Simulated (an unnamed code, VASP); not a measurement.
## One calculation of C, two programs

```
C
1.0
     1.89194   -3.20649    0.00000
     1.89194    3.20649    0.00000
     0.00000    0.00000    3.78892
C
4
Direct
  0.15250 0.84750 0.07850
  0.65250 0.34750 0.42150
  0.84750 0.15250 0.92150
  0.34750 0.65250 0.57850
```

Alike in both runs: task relaxation of cell and atoms; functional PBE; k mesh 6 × 6 × 4; occupations gaussian, width 0.1 eV; no spin polarisation.

```csv
,VASP,unnamed code
version,VASP 6.6.1,unnamed code
potentials or method,"VASP PAW PBE potentials, release 64 (C), cutoff 600 eV","scalar-relativistic, plane waves, PAW"
valence electrons in the cell,16,16
```

The unnamed code gave:

```
relaxed volume (Å³/atom)                                     : 10.03
relaxed cell length with the largest relative difference (Å) : 4.001
```

What did VASP give for the same quantities?

Relaxed volume (Å³/atom): 7.75; relaxed cell length with the largest relative difference (Å): 2.462.

One of these differences is far larger than is usual between the two programs; its cause wasn't traced.

The k mesh is coarse, so the values compare programs but aren't converged. Noted on VASP's run: the volume moved by over 15 %.
